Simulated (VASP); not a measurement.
# CdS (P6_3mc) in VASP: relaxation of the atoms with LDA

Aim: the relaxation of the atoms of CdS with LDA.

Everything below comes from runs of VASP 6.6.1. Logs are shortened: lines on timing, memory, paths and dates and some standing lists are left out, and cuts for length are marked.

### Step 1. The cell of the first run

Symmetry: P6_3mc, No. 186, hexagonal system. The conventional cell has a = 4.165 Å, b = 4.165 Å, c = 6.768 Å, α = 90.00°, β = 90.00°, γ = 120.00°. Cd (site symmetry 3m) has 4 S at 2.54 to 2.55 Å within 3.4 Å. Within 3.4 Å of S (site symmetry 3m) lie 4 Cd at 2.54 to 2.55 Å.

### Step 2. Relaxation of the atoms, LDA (strained cell)

The input, INCAR:

```
SYSTEM = CdS
ALGO = Normal
EDIFF = 1E-6
EDIFFG = -0.002
ENCUT = 520
IBRION = 2
ISIF = 2
ISMEAR = 0
LASPH = .TRUE.
LCHARG = .FALSE.
LREAL = .FALSE.
LWAVE = .FALSE.
NELM = 100
NSW = 60
PREC = Accurate
SIGMA = 0.02
```

The input, KPOINTS:

```
k-points
0
G
  9 9 4
  0 0 0
```

The input, POSCAR:

```
CdS
1.0
    4.1645756403      0.0000000000      0.0000000000
   -2.0822878201      3.6066283004      0.0000000000
    0.0000000000      0.0000000000      6.7680335248
Cd S
2 2
Direct
    0.6666666667      0.3333333333      0.5000729642
    0.3333333333      0.6666666667      0.0000729642
    0.6666666667      0.3333333333      0.8769270358
    0.3333333333      0.6666666667      0.3769270358
```

Potentials or basis: VASP PAW LDA potentials, release 64 (Cd, S).

Started as:

```bash
$ cat potpaw_LDA.64/Cd/POTCAR potpaw_LDA.64/S/POTCAR > POTCAR
$ mpirun -np 1 vasp_std > vasp.out
```

OUTCAR:

```text
SYSTEM = CdS
   EDIFF = 1E-6
   EDIFFG = -0.002
   ENCUT = 520
   IBRION = 2
   ISIF = 2
   ISMEAR = 0
   LASPH = .TRUE.
   LREAL = .FALSE.
   NELM = 100
   NSW = 60
   PREC = Accurate

 ion  position               nearest neighbor table
   1  0.667  0.333  0.500-   4 2.54   4 2.54   4 2.54   3 2.55
   2  0.333  0.667  0.000-   3 2.54   3 2.54   3 2.54   4 2.55
   3  0.667  0.333  0.877-   2 2.54   2 2.54   2 2.54   1 2.55
   4  0.333  0.667  0.377-   1 2.54   1 2.54   1 2.54   2 2.55

  LATTYP: Found a hexagonal cell.
 ALAT       =     4.1645756403
 C/A-ratio  =     1.6251436183

  Lattice vectors:

 A1 = (   4.1645756403,   0.0000000000,   0.0000000000)
 A2 = (  -2.0822878201,   3.6066283004,   0.0000000000)
 A3 = (   0.0000000000,   0.0000000000,   6.7680335248)

Analysis of symmetry for initial positions (statically):
=====================================================================
 Subroutine PRICEL returns:
 Original cell was already a primitive cell.

 Routine SETGRP: Setting up the symmetry group for a
 hexagonal supercell.

 Subroutine GETGRP returns: Found 12 space group operations
 (whereof  6 operations were pure point group operations)
 out of a pool of 24 trial point group operations.

The static configuration has the point symmetry C_3v.
 The point group associated with its full space group is C_6v.

Analysis of symmetry for dynamics (positions and initial velocities):
=====================================================================
 Subroutine PRICEL returns:
 Original cell was already a primitive cell.

 Routine SETGRP: Setting up the symmetry group for a
 hexagonal supercell.

 Subroutine GETGRP returns: Found 12 space group operations
 (whereof  6 operations were pure point group operations)
 out of a pool of 24 trial point group operations.

The dynamic configuration has the point symmetry C_3v.
 The point group associated with its full space group is C_6v.

 Subroutine INISYM returns: Found 12 space group operations
 (whereof  6 operations are pure point group operations),
 and found     1 'primitive' translations

----------------------------------------------------------------------------------------

                                     Primitive cell

  volume of cell :     101.6564

  direct lattice vectors                    reciprocal lattice vectors
     4.164575640  0.000000000  0.000000000     0.240120504  0.138633637  0.000000000
    -2.082287820  3.606628300  0.000000000     0.000000000  0.277267275  0.000000000
     0.000000000  0.000000000  6.768033525     0.000000000  0.000000000  0.147753405

  length of vectors
     4.164575640  4.164575640  6.768033525     0.277267275  0.277267275  0.147753405

  position of ions in fractional coordinates (direct lattice)
     0.666666667  0.333333333  0.500072964
     0.333333333  0.666666667  0.000072964
     0.666666667  0.333333333  0.876927036
     0.333333333  0.666666667  0.376927036

  ion indices of the primitive-cell ions
   primitive index   ion index
                 1           1
                 2           2
                 3           3
                 4           4

----------------------------------------------------------------------------------------

 KPOINTS: k-points

Automatic generation of k-mesh.
 Grid dimensions read from file:
 generate k-points for:    9    9    4

 Generating k-lattice:

  Cartesian coordinates                     Fractional coordinates (reciprocal lattice)
     0.026680056  0.015403737  0.000000000     0.111111111 -0.000000000  0.000000000
     0.000000000  0.030807475  0.000000000     0.000000000  0.111111111  0.000000000
     0.000000000  0.000000000  0.036938351     0.000000000  0.000000000  0.250000000

  Length of vectors
     0.030807475  0.030807475  0.036938351

  Shift w.r.t. Gamma in fractional coordinates (k-lattice)
     0.000000000  0.000000000  0.000000000

 Subroutine IBZKPT returns following result:
 ===========================================

 Found     36 irreducible k-points:

 Following reciprocal coordinates:
            Coordinates               Weight
  0.000000  0.000000  0.000000      1.000000
  0.111111  0.000000  0.000000      6.000000
  0.222222  0.000000  0.000000      6.000000
  0.333333  0.000000  0.000000      6.000000
  0.444444  0.000000  0.000000      6.000000
  0.111111  0.111111  0.000000      6.000000
[... 16 lines left out ...]
  0.333333  0.222222  0.250000     24.000000
  0.333333  0.333333  0.250000      4.000000
 [... further k-points ...]
   k-points           NKPTS =     36   k-points in BZ     NKDIM =     36   number of bands    NBANDS=     22
   number of dos      NEDOS =    301   number of ions     NIONS =      4
   total plane-waves  NPLWV =  51200
   dimension x,y,z NGX =    32 NGY =   32 NGZ =   50
   dimension x,y,z NGXF=    64 NGYF=   64 NGZF=  100
   ions per type =               2   2
   NGX,Y,Z   is equivalent  to a cutoff of  12.77, 12.77, 12.28 a.u.
   NGXF,Y,Z  is equivalent  to a cutoff of  25.55, 25.55, 24.56 a.u.
 SYSTEM =  CdS
   PREC   = accura    normal or accurate (medium, high low for compatibility)
   ISTART =      0    job   : 0-new  1-cont  2-samecut
   ICHARG =      2    charge: 1-file 2-atom 10-const
   ISPIN  =      1    spin polarized calculation?
   LNONCOLLINEAR =      F non collinear calculations
   LSORBIT =      F    spin-orbit coupling
   LASPH  =      T    aspherical Exc in radial PAW
   ENCUT  =  520.0 eV  38.22 Ry    6.18 a.u.   7.74  7.74 12.58*2*pi/ulx,y,z
   NELM   =    100;   NELMIN=  2; NELMDL= -5     # of ELM steps
   EDIFF  = 0.1E-05   stopping-criterion for ELM
   LREAL  =      F    real-space projection
   EDIFFG = -.2E-02   stopping-criterion for IOM
   NSW    =     60    number of steps for IOM
   IBRION =      2    ionic relax: 0-MD 1-quasi-New 2-CG
   NFREE  =      1    steps in history (QN), initial steepest desc. (CG)
   ISIF   =      2    stress and relaxation
   ISYM   =      2    0-nonsym 1-usesym 2-fastsym
   POTIM  = 0.5000    time-step for ionic-motion
   TEBEG  =    0.0;   TEEND  =   0.0 temperature during run
   PSTRESS=    0.0 pullay stress
   NELECT =      36.0000    total number of electrons
   NUPDOWN=      -1.0000    fix difference up-down
   EMIN   =  10.00;   EMAX   =-10.00  energy-range for DOS
   EFERMI =   0.00;   METHOD = LEGACY
   ISMEAR =     0;   SIGMA  =   0.02  broadening in eV -4-tet -1-fermi 0-gaus
   EFERMI_NEDOS =   21; number of points for ismear=-14 and -15
   IALGO  =     38    algorithm
   IMIX   =      4    mixing-type and parameters
     AMIX     =   0.40;   BMIX     =  1.00
     AMIX_MAG =   1.60;   BMIX_MAG =  1.00
  volume/ion in A,a.u.               =      25.41       171.50
  Fermi-wavevector in a.u.,A,eV,Ry     =   1.158237  2.188751 18.252393  1.341513
  Thomas-Fermi vector in A             =   2.294841
   LORBIT       =      0    0 simple, 1 ext, 2 COOP (PROOUT), +10 PAW based schemes
   GGA     = CA    functional components
   LHFCALC =     F    Hartree Fock is set to
   AEXX    =    0.0000 exact exchange contribution
   IVDW    =     0    specifies the selected vdW correction
   LEPSILON=     F    determine dielectric tensor
   LRPA    =     F    only Hartree local field effects (RPA)
 conjugate gradient relaxation of ions
 non-spin polarized calculation
 Gauss-broadening in eV      SIGMA  =   0.02
  energy-cutoff  :      520.00
  volume of cell :      101.66
 maximum number of plane-waves:      2786
 NGX is ok and might be reduce to    32

 number of electron      35.9999996 magnetization

 Free energy of the ion-electron system (eV)
  ---------------------------------------------------
  ext. energy  EPLUGINS =         0.00000000
  ---------------------------------------------------
  free energy    TOTEN  =       -14.76044100 eV

  energy without entropy =      -14.76044100  energy(sigma->0) =      -14.76044100

 E-fermi :   1.0599     XC(G=0):  -9.4710

 val. band max:        0.9160866000   @ k =   0.0000   0.0000   0.0000
 cond. band min:       1.8302616537   @ k =   0.0000   0.0000   0.0000
 fundamental gap:      0.9141750537
 Fermi energy:         1.0599123052

 k-point     1 :       0.0000    0.0000    0.0000
  band No.  band energies     occupation
      1     -11.2953      2.00000
      2     -10.8681      2.00000
      3      -6.7522      2.00000
      4      -6.7464      2.00000
      5      -6.7464      2.00000
      6      -6.6671      2.00000
[... 14 lines left out ...]
     21       7.2051      0.00000
     22       7.2051      0.00000

 k-point     2 :       0.1111    0.0000    0.0000
  band No.  band energies     occupation
      1     -11.2518      2.00000
      2     -10.8489      2.00000
      3      -6.7403      2.00000
      4      -6.7289      2.00000
      5      -6.7137      2.00000
      6      -6.6477      2.00000
[... 14 lines left out ...]
     21       6.7771      0.00000
     22       7.3929      0.00000

 k-point     3 :       0.2222    0.0000    0.0000
  band No.  band energies     occupation
      1     -11.1379      2.00000
      2     -10.8035      2.00000
      3      -6.7031      2.00000
      4      -6.6895      2.00000
      5      -6.6268      2.00000
      6      -6.5813      2.00000
[... 14 lines left out ...]
     21       6.2706      0.00000
     22       7.2470      0.00000
[... 476 lines left out ...]
 k-point    23 :       0.3333    0.2222    0.2500
  band No.  band energies     occupation
      1     -10.8227      2.00000
      2     -10.7579      2.00000
      3      -6.6439      2.00000
      4      -6.5908      2.00000
      5      -6.5273      2.00000
      6      -6.4871      2.00000
[... 14 lines left out ...]
     21       6.1430      0.00000
     22       6.7118      0.00000

 k-point    24 :       0.3333    0.3333    0.2500
  band No.  band energies     occupation
      1     -10.7751      2.00000
      2     -10.7751      2.00000
      3      -6.6485      2.00000
      4      -6.5462      2.00000
      5      -6.5462      2.00000
      6      -6.4787      2.00000
[... 14 lines left out ...]
     21       5.8237      0.00000
     22       7.4497      0.00000

 [... further k-points ...]

------------------------ aborting loop because EDIFF is reached ----------------------------------------

  FORCE on cell =-STRESS in cart. coord.  units (eV):
  Direction    XX          YY          ZZ          XY          YZ          ZX
  --------------------------------------------------------------------------------------
  -------------------------------------------------------------------------------------
  Total       -2.1160405     -2.1160405     -2.0539140     -0.0000000      0.0000000      0.0000000
  in kB      -33.3503133    -33.3503133    -32.3711545     -0.0000000      0.0000000      0.0000000
  external PRESSURE =     -33.0239270 kB  Pullay stress =       0.0000000 kB

 VOLUME and BASIS-vectors are now :
 -----------------------------------------------------------------------------
  energy-cutoff  :      520.00
  volume of cell :      101.66
      direct lattice vectors                 reciprocal lattice vectors
     4.164575640  0.000000000  0.000000000     0.240120504  0.138633637  0.000000000
    -2.082287820  3.606628300  0.000000000     0.000000000  0.277267275  0.000000000
     0.000000000  0.000000000  6.768033525     0.000000000  0.000000000  0.147753405

 POSITION                                       TOTAL-FORCE (eV/Angst)
 -----------------------------------------------------------------------------------
      2.08229      1.20221      3.38451         0.000000     -0.000000      0.001334
     -0.00000      2.40442      0.00049        -0.000000      0.000000      0.001334
      2.08229      1.20221      5.93507        -0.000000     -0.000000     -0.001334
     -0.00000      2.40442      2.55105        -0.000000      0.000000     -0.001334
 -----------------------------------------------------------------------------------
    total drift:                               -0.000000     -0.000000     -0.000437

  FREE ENERGIE OF THE ION-ELECTRON SYSTEM (eV)
  ---------------------------------------------------
  free  energy   TOTEN  =       -14.7604410043 eV

  energy  without entropy=      -14.7604410043  energy(sigma->0) =      -14.76044100

 reached required accuracy - stopping structural energy minimisation
```

Run time: 26 s. Hardware: 1 thread of Intel Xeon 6975P-C (Granite Rapids), shared host; peak memory 0.22 GiB.

Results:

- Free energy: -14.7604 eV
- Pressure after relaxing: -3.3 GPa
- Band gap on the k mesh: 0.91 eV

Final structure:
```yaml
crystal:
  lattice:
    - [4.16458, 0.00000, 0.00000]
    - [-2.08229, 3.60663, 0.00000]
    - [0.00000, 0.00000, 6.76803]
  atoms:
    - { symbol: Cd, position: [0.66667, 0.33333, 0.50007] }
    - { symbol: Cd, position: [0.33333, 0.66667, 0.00007] }
    - { symbol: S, position: [0.66667, 0.33333, 0.87693] }
    - { symbol: S, position: [0.33333, 0.66667, 0.37693] }
```

Levels at points of the mesh, in eV from the valence-band top:
```csv
k point,band 16,band 17,band 18,band 19,band 20,band 21
"(0.00, 0.00, 0.00)",-0.04,0.00,0.00,0.91,2.53,6.29
"(0.00, 0.00, 0.50)",-0.39,-0.39,-0.39,2.60,2.60,5.95
```

Caveat: the cell differs from its parent crystal (strained cell).
